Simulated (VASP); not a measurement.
Ba3CaO4, 8 atoms in the cell. Symmetry: Pm-3m, No. 221, cubic system. The conventional cell has a = 5.479 Å, b = 5.479 Å, c = 5.479 Å, α = 90.00°, β = 90.00°, γ = 90.00°. Ba (site symmetry 4/mmm) has 6 O at 2.74 Å within 3.6 Å. Within 3.6 Å of Ca (site symmetry m-3m) lie 6 O at 2.74 Å. O (site symmetry m-3m) has 6 Ba at 2.74 Å within 3.6 Å. Within 3.6 Å of O (site symmetry 4/mmm) lie 4 Ba at 2.74 Å and 2 Ca at 2.74 Å. 

* Program: VASP 6.6.1
* Task: single point
* Functional: PBEsol
* Potentials or basis: VASP PAW PBE potentials, release 64 (Ba_sv, Ca_sv, O)
* Cutoff: 600 eV
* k mesh: 3 × 3 × 3
* Occupations: gaussian, width 0.01 eV
* Spin: no spin polarisation
* Dipole correction: no
* Further INCAR settings: ALGO = Normal; EDIFF = 1e-06; NBANDS = 42

Potentials or basis: VASP PAW PBE potentials, release 64 (Ba_sv, Ca_sv, O).

The run is started by

```console
$ cat potpaw_PBE.64/Ba_sv/POTCAR potpaw_PBE.64/Ca_sv/POTCAR potpaw_PBE.64/O/POTCAR > POTCAR
$ mpirun -np 1 vasp_std > vasp.out
```

Hardware: 1 thread of Intel(R) Xeon(R) Processor (Emerald Rapids), on a shared host.

Problem. How long does it take, and how much memory?

Solution. Run time: 66 s on 1 thread of Intel(R) Xeon(R) Processor (Emerald Rapids), with other jobs on the host, peak memory 0.32 GiB. Counts: scf iterations 15, k points 4.
